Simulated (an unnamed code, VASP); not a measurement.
## Two plane-wave programs on Mg2Ge2N

INCAR

```
  PREC = Accurate
  ENCUT = 520
  EDIFF = 1E-7
  ISMEAR = 0
  SIGMA = 0.1
  LREAL = False
  LASPH = True
  NELM = 60
  ALGO = Normal
  ISIF = 2
  LWAVE = False
  LCHARG = True
  GGA = PE
  LELF = True
  LVHAR = True
  NBANDS = 26
```

File KPOINTS:

```
regular mesh
0
Gamma
  10 10 6
```

POSCAR

```
Mg2Ge2N
1.0
    4.0658094081      0.0000000000      0.0000000000
    0.0000000000      4.0658094081      0.0000000000
    0.0000000000      0.0000000000      6.6761391202
Mg Ge N
2 2 1
Direct
    0.5000000000      0.0000000000      0.5560168246
    0.0000000000      0.5000000000      0.5560168246
    0.0000000000      0.0000000000      0.2296784504
    0.0000000000      0.0000000000      0.8820467773
    0.5000000000      0.5000000000      0.5554474731
```

Input for the unnamed code:

```yaml
crystal:
  lattice:
    - [4.0658094081, 0.0, 0.0]
    - [0.0, 4.0658094081, 0.0]
    - [0.0, 0.0, 6.6761391202]
  atoms:
    - { symbol: Mg, position: [0.5, 0.0, 0.5560168246] }
    - { symbol: Mg, position: [0.0, 0.5, 0.5560168246] }
    - { symbol: Ge, position: [0.0, 0.0, 0.2296784504] }
    - { symbol: Ge, position: [0.0, 0.0, 0.8820467773] }
    - { symbol: "N", position: [0.5, 0.5, 0.5554474731] }
basis:
  ecutwfc: 420
kpoints:
  mp_grid: { grid: [10, 10, 6] }
  band_path:
    path:
      - [[0.0, 0.0, 0.0], [0.0, 0.5, 0.0], [0.5, 0.5, 0.0], [0.0, 0.0, 0.0], [0.0, 0.0, 0.5], [0.0, 0.5, 0.5], [0.5, 0.5, 0.5], [0.0, 0.0, 0.5]]
      - [[0.0, 0.5, 0.0], [0.0, 0.5, 0.5]]
      - [[0.5, 0.5, 0.0], [0.5, 0.5, 0.5]]
    npoints: 14
hamiltonian:
  xc: pbe
scf:
  occupations: { method: gaussian, width: 0.1 }
  n_extra_bands: 12
output:
  forces: true
  stress: true
  eigenvalues: true
  populations: true
  dos: { projected: true, de: 0.02, nscf_kmesh: { grid: [12, 12, 8] } }
  bader: true
  write_density: true
  write_potential: true
  elf: true
  volumetric_format: npy
```

Alike in both runs: task single point; functional PBE; k mesh 10 × 10 × 6; occupations gaussian, width 0.1 eV; no spin polarisation.

|  | VASP | unnamed code |
| --- | --- | --- |
| version | VASP 6.6.1 | unnamed code |
| potentials or method | VASP PAW PBE potentials, release 64 (Mg, Ge_d, N) | scalar-relativistic, plane waves, PAW |
| plane-wave cutoff (eV) | 520 | 420 |
| valence electrons in the cell | 37 | 53 |

VASP gave:

```
gap on the k mesh at the Fermi level (eV) : none
pressure (GPa)                            : -0.1
```

Task: Which values does the unnamed code return?

Result: gap on the k mesh at the Fermi level (eV): none; pressure (GPa): 0.0.

A gap of «none» marks a metal or a gap that the smearing closes. VASP's potentials hold 37 valence electrons a cell and the unnamed code's 53, so a difference there can come from the potentials and not from the codes.

Run times:

|  | unnamed code | VASP |
| --- | --- | --- |
| wall time | 151 s | not given |
| run on | 1 thread | 1 core |
| processor | Intel Xeon at 2.7 GHz | Intel Xeon 8259CL |
| launch command | `dft run input.yaml --threads 1 --pin off --max-ram 2560MiB --backend cpu --events-out ev --progress --plain --runs-dir out` | `mpirun -np 1 vasp_std > vasp.out` |

Each time is that of a single run on a shared host, so it is rough. A time includes anything else that the run computed. The unnamed code was a development build. These times show the scale of the cost.
